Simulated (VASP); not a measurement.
# Ta2N (P-31m) in VASP: notebook, part 2 of 2

VASP 6.6.1. Earlier steps stand in the parts before.

## (3) Single point, LDA

The input, INCAR:

```
  PREC = Accurate
  ENCUT = 700
  EDIFF = 1E-6
  ISMEAR = 0
  SIGMA = 0.15
  LREAL = F
  LASPH = T
  NELM = 120
  ALGO = Normal
  ISIF = 2
  LWAVE = F
  LCHARG = T
  LELF = T
  LVHAR = T
  NBANDS = 56
  GGA_COMPAT = F
```

The input, KPOINTS:

```
Automatic mesh
0
Gamma
  9 9 8
```

The input, POSCAR:

```
Ta2N
1.0
    5.1945250684      0.0000000000      0.0000000000
   -2.5972625342      4.4985906699      0.0000000000
    0.0000000000      0.0000000000      4.9483045802
Ta N
6 3
Direct
    0.6310702833      0.6310702833      0.7526041962
    0.0000000000      0.3689297167      0.7526041962
    0.3689297167      0.0000000000      0.7526041962
    0.3689297167      0.3689297167      0.2473958038
    0.0000000000      0.6310702833      0.2473958038
    0.6310702833      0.0000000000      0.2473958038
    0.6666666667      0.3333333333      0.5000000000
    0.3333333333      0.6666666667      0.5000000000
    0.0000000000      0.0000000000      0.0000000000
```

Potentials or basis: VASP PAW LDA potentials, release 64 (Ta_sv_GW, N).

Command:

```bash
$ cat potpaw_LDA.64/Ta_sv_GW/POTCAR potpaw_LDA.64/N/POTCAR > POTCAR
$ mpirun -np 1 vasp_std > vasp.out
```

It took 15 min on 1 thread of Intel Xeon Platinum 8488C (Sapphire Rapids), shared host; peak memory 0.68 GiB.

The run converged. Its results:

```
Free energy            : -126.4595 eV
Pressure               : 10.4 GPa
Largest force          : 5.063 eV/Å
Band gap on the k mesh : zero (an odd number of electrons rules out a gap without spin polarisation)
```

Forces on the atoms (eV/Å):
```
Ta   2.393  4.146  1.650
Ta   2.393 -4.146  1.650
Ta  -4.787  0.000  1.650
Ta  -2.393 -4.146 -1.650
Ta  -2.393  4.146 -1.650
Ta   4.787  0.000 -1.650
N    0.000  0.000  0.000
N    0.000  0.000  0.000
N    0.000  0.000  0.000
```

Stress tensor (GPa, compression positive):
```
12.21  0.00  0.00
 0.00 12.21  0.00
 0.00  0.00  6.81
```

Levels at points of the mesh, in eV from the Fermi level:
| k point | band 44 | band 45 | band 46 | band 47 | band 48 | band 49 | band 50 | band 51 |
| --- | --- | --- | --- | --- | --- | --- | --- | --- |
| (0.00, 0.00, 0.00) | -0.96 | -0.57 | -0.57 | -0.45 | -0.45 | -0.05 | 1.12 | 1.12 |
| (0.00, 0.00, 0.50) | -1.48 | -0.80 | -0.80 | -0.53 | 0.38 | 0.38 | 0.78 | 2.22 |

Caveat: the stress differs along the axes, from 7 to 12 GPa; spin-orbit coupling is left out, which moves the levels of the heavy elements; forces of over 1 eV/Å act on the atoms, so gaps and moduli don't describe the material at rest.

## (4) Single point, LDA

The input, INCAR:

```
PREC = Accurate
ENCUT = 700
EDIFF = 1E-6
ISMEAR = 0
SIGMA = 0.15
LREAL = False
LASPH = True
NELM = 120
ALGO = Normal
ISIF = 2
LWAVE = False
LCHARG = False
NBANDS = 56
GGA_COMPAT = False
```

The input, KPOINTS:

```
regular mesh
0
Gamma
  9 9 8
```

The input, POSCAR:

```
Ta2N
1.0
    5.3763138840      0.0000000000      0.0000000000
   -2.6881569420      4.6560244023      0.0000000000
    0.0000000000      0.0000000000      4.6193288891
Ta N
6 3
Direct
    0.7147405334      0.7147405334      0.7526041962
    0.0000000000      0.2852594666      0.7526041962
    0.2852594666      0.0000000000      0.7526041962
    0.2852594666      0.2852594666      0.2473958038
    0.0000000000      0.7147405334      0.2473958038
    0.7147405334      0.0000000000      0.2473958038
    0.6666666667      0.3333333333      0.5000000000
    0.3333333333      0.6666666667      0.5000000000
    0.0000000000      0.0000000000      0.0000000000
```

Command:

```bash
$ cat potpaw_LDA.64/Ta_sv_GW/POTCAR potpaw_LDA.64/N/POTCAR > POTCAR
$ mpirun -np 1 vasp_std > vasp.out
```

Run time: 14 min. Hardware: 1 thread of AMD EPYC 7R43 (Zen 3), shared host; peak memory 0.62 GiB.

The run converged. Its results:

```yaml
Free_energy: -122.7004 eV
Pressure: 28.6 GPa
Largest_force: 9.621 eV/Å
Band_gap_on_the_k_mesh: zero (an odd number of electrons rules out a gap without spin polarisation)
```

Forces on the atoms (eV/Å):
```
Ta  -4.397 -7.616 -3.904
Ta  -4.397  7.616 -3.904
Ta   8.794  0.000 -3.904
Ta   4.397  7.616  3.904
Ta   4.397 -7.616  3.904
Ta  -8.794  0.000  3.904
N    0.000  0.000  0.000
N    0.000  0.000  0.000
N    0.000  0.000  0.000
```

Stress tensor (GPa, compression positive):
```
23.04  0.00  0.00
 0.00 23.04  0.00
 0.00  0.00 39.59
```

Levels at points of the mesh, in eV from the Fermi level:
| k point | band 44 | band 45 | band 46 | band 47 | band 48 | band 49 |
| --- | --- | --- | --- | --- | --- | --- |
| (0.00, 0.00, 0.00) | -0.36 | -0.36 | -0.13 | 0.21 | 0.37 | 0.37 |
| (0.00, 0.00, 0.50) | -1.21 | -1.21 | -0.95 | -0.47 | -0.30 | -0.30 |

Caveat: the stress differs along the axes, from 23 to 40 GPa; spin-orbit coupling is left out, which moves the levels of the heavy elements; forces of over 1 eV/Å act on the atoms, so gaps and moduli don't describe the material at rest.

## (5) Single point, LDA

The input, INCAR:

```
SYSTEM = Ta2N
PREC = Accurate
ENCUT = 700
EDIFF = 1E-6
ISMEAR = 0
SIGMA = 0.15
LREAL = .False.
LASPH = .True.
NELM = 120
ALGO = Normal
ISIF = 2
LWAVE = .False.
LCHARG = .False.
GGA = CA
NBANDS = 56
GGA_COMPAT = .False.
```

The input, KPOINTS:

```
regular mesh
0
Gamma
  9 9 8
  0 0 0
```

The input, POSCAR:

```
Ta2N
1.0
    5.1945250684      0.0000000000      0.0000000000
   -2.5972625342      4.4985906699      0.0000000000
    0.0000000000      0.0000000000      4.9483045802
Ta N
6 3
Direct
    0.6430231761      0.6430231761      0.7526041962
    0.0000000000      0.3569768239      0.7526041962
    0.3569768239      0.0000000000      0.7526041962
    0.3569768239      0.3569768239      0.2473958038
    0.0000000000      0.6430231761      0.2473958038
    0.6430231761      0.0000000000      0.2473958038
    0.6666666667      0.3333333333      0.5000000000
    0.3333333333      0.6666666667      0.5000000000
    0.0000000000      0.0000000000      0.0000000000
```

Command:

```bash
$ cat potpaw_LDA.64/Ta_sv_GW/POTCAR potpaw_LDA.64/N/POTCAR > POTCAR
$ mpirun -np 1 vasp_std > vasp.out
```

It took 23 min on 1 thread of AMD EPYC 7R13 (Zen 3), shared host; peak memory 0.66 GiB.

Results (log left out):

```yaml
Free_energy: -127.9430 eV
Pressure: 5.0 GPa
Largest_force: 3.389 eV/Å
Band_gap_on_the_k_mesh: zero (an odd number of electrons rules out a gap without spin polarisation)
```

Forces in eV/Å, atoms in the order of the input:
```
Ta   1.580  2.736  1.228
Ta   1.580 -2.736  1.228
Ta  -3.159  0.000  1.228
Ta  -1.580 -2.736 -1.228
Ta  -1.580  2.736 -1.228
Ta   3.159  0.000 -1.228
N    0.000  0.000  0.000
N    0.000  0.000  0.000
N    0.000  0.000  0.000
```

Stress tensor (GPa, compression positive):
```
6.56 0.00 0.00
0.00 6.56 0.00
0.00 0.00 1.83
```

Levels at points of the mesh, in eV from the Fermi level:
```csv
k point,band 45,band 46,band 47,band 48,band 49,band 50
"(0.00, 0.00, 0.00)",-0.66,-0.66,-0.41,-0.41,-0.32,0.88
"(0.00, 0.00, 0.50)",-1.13,-1.13,-0.76,0.59,0.59,0.59
```

Caveat: the cell stands under pressure; spin-orbit coupling is left out, which moves the levels of the heavy elements; forces of over 1 eV/Å act on the atoms, so gaps and moduli don't describe the material at rest.

## (6) Single point, LDA

The input, INCAR:

```
  PREC = Accurate
  ENCUT = 700
  EDIFF = 1E-6
  ISMEAR = 0
  SIGMA = 0.15
  LREAL = False
  LASPH = True
  NELM = 120
  ALGO = Normal
  ISIF = 2
  LWAVE = False
  LCHARG = False
  GGA = CA
  NBANDS = 56
  GGA_COMPAT = False
```

The input, KPOINTS:

```
Automatic mesh
0
Gamma
  9 9 8
```

The input, POSCAR:

```
Ta2N
1.0
    5.3004953848      0.0000000000      0.0000000000
   -2.6502476924      4.5903636559      0.0000000000
    0.0000000000      0.0000000000      4.7524241620
Ta N
6 3
Direct
    0.7027876405      0.7027876405      0.7526041962
    0.0000000000      0.2972123595      0.7526041962
    0.2972123595      0.0000000000      0.7526041962
    0.2972123595      0.2972123595      0.2473958038
    0.0000000000      0.7027876405      0.2473958038
    0.7027876405      0.0000000000      0.2473958038
    0.6666666667      0.3333333333      0.5000000000
    0.3333333333      0.6666666667      0.5000000000
    0.0000000000      0.0000000000      0.0000000000
```

Potentials or basis: VASP PAW LDA potentials, release 64 (Ta_sv_GW, N).

Command:

```bash
$ cat potpaw_LDA.64/Ta_sv_GW/POTCAR potpaw_LDA.64/N/POTCAR > POTCAR
$ mpirun -np 1 vasp_std > vasp.out
```

Run time: 13 min. Hardware: 1 thread of AMD EPYC 9R14 (Zen 4), shared host; peak memory 0.63 GiB.

The run converged. Its results:

```
Free energy            : -125.7882 eV
Pressure               : 15.8 GPa
Largest force          : 6.688 eV/Å
Band gap on the k mesh : zero (an odd number of electrons rules out a gap without spin polarisation)
```

Forces in eV/Å, atoms in the order of the input:
```
Ta  -3.077 -5.330 -2.617
Ta  -3.077  5.330 -2.617
Ta   6.155  0.000 -2.617
Ta   3.077  5.330  2.617
Ta   3.077 -5.330  2.617
Ta  -6.155  0.000  2.617
N    0.000  0.000  0.000
N    0.000  0.000  0.000
N    0.000  0.000  0.000
```

Stress tensor (GPa, compression positive):
```
13.46  0.00  0.00
 0.00 13.46  0.00
 0.00  0.00 20.39
```

Levels at points of the mesh, in eV from the Fermi level:
```csv
k point,band 43,band 44,band 45,band 46,band 47,band 48,band 49,band 50,band 51,band 52
"(0.00, 0.00, 0.00)",-1.70,-0.46,-0.10,-0.10,0.00,0.14,0.14,0.94,0.94,2.01
"(0.00, 0.00, 0.50)",-1.34,-1.27,-1.27,-1.25,-1.05,-0.05,-0.05,1.85,1.85,2.01
```

Caveat: the stress differs along the axes, from 13 to 20 GPa; spin-orbit coupling is left out, which moves the levels of the heavy elements; forces of over 1 eV/Å act on the atoms, so gaps and moduli don't describe the material at rest.

## (7) The runs side by side

```tsv
cell	gap on the mesh (eV)	pressure (GPa)	largest force (eV/Å)
a = 5.338, b = 5.338, c = 4.686 Å, angles 90.0, 90.0, 120.0°, 9 atoms, atomic positions A	none	6.1	3.26
a = 5.195, b = 5.195, c = 4.948 Å, angles 90.0, 90.0, 120.0°, 9 atoms, atomic positions B	none	10.4	5.06
a = 5.376, b = 5.376, c = 4.619 Å, angles 90.0, 90.0, 120.0°, 9 atoms, atomic positions C	none	28.6	9.62
a = 5.195, b = 5.195, c = 4.948 Å, angles 90.0, 90.0, 120.0°, 9 atoms, atomic positions A	none	5.0	3.39
a = 5.300, b = 5.300, c = 4.752 Å, angles 90.0, 90.0, 120.0°, 9 atoms, atomic positions D	none	15.8	6.69
```

Alike in all rows: task single point; level LDA; potentials or basis VASP PAW LDA potentials, release 64 (Ta_sv_GW, N); no spin polarisation; k mesh 9 × 9 × 8; cutoff (eV) 700; smearing gaussian 0.15 eV.

Caveats: spin-orbit coupling is left out, which moves the levels of the heavy elements; forces of over 1 eV/Å act on the atoms, so gaps and moduli don't describe the material at rest; the stress differs along the axes, from -0 to 18 GPa (at least some runs); the stress differs along the axes, from 7 to 12 GPa (at least some runs); the stress differs along the axes, from 23 to 40 GPa (at least some runs); the cell stands under pressure (at least some runs); the stress differs along the axes, from 13 to 20 GPa (at least some runs).

Absolute energies hang on the potentials; compare differences alone.
